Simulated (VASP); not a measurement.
Wanted: the native input for a VASP 6.6.1 run.

- Task: single point
- Functional: LDA
- Potentials or basis: VASP PAW LDA potentials, release 64 (Pb_d, Se)
- Cutoff: 500 eV
- k mesh: 8 × 8 × 8
- Occupations: gaussian, width 0.01 eV
- Spin: no spin polarisation
- Dipole correction: no
- Further INCAR settings: ALGO = Normal; EDIFF = 1e-06; NBANDS = 17

The structure of PbSe lies in POSCAR:

```
PbSe
1.0
    0.0000000000      2.9901624453      2.9901624453
    2.9901624453      0.0000000000      2.9901624453
    2.9901624453      2.9901624453      0.0000000000
Pb Se
1 1
Direct
    0.0000000000      0.0000000000      0.0000000000
    0.5000000000      0.5000000000      0.5000000000
```

This cell differs from its parent crystal: strained cell.

One way to write it, as run:

INCAR

```
SYSTEM = PbSe
  PREC = Accurate
  ENCUT = 500
  EDIFF = 1E-6
  ISMEAR = 0
  SIGMA = 0.01
  LREAL = .FALSE.
  LASPH = .TRUE.
  NELM = 120
  ALGO = Normal
  ISIF = 2
  LWAVE = .FALSE.
  LCHARG = .FALSE.
  GGA = CA
  NBANDS = 17
  GGA_COMPAT = .FALSE.
```

KPOINTS

```
regular mesh
0
G
  8 8 8
  0 0 0
```

Potentials or basis: VASP PAW LDA potentials, release 64 (Pb_d, Se).

The run is started by

```bash
$ cat potpaw_LDA.64/Pb_d/POTCAR potpaw_LDA.64/Se/POTCAR > POTCAR
$ mpirun -np 1 vasp_std > vasp.out
```

Results of the run:

```json
{
 "Pressure": "1.9 GPa",
 "Band gap on the k mesh": "0.09 eV"
}
```

Caveat: the cell differs from its parent crystal (strained cell); spin-orbit coupling is left out, which moves the levels of the heavy elements.

Wall time 15 s on 1 thread of Intel(R) Xeon(R) Processor (Emerald Rapids) (shared host), peak memory 0.17 GiB.
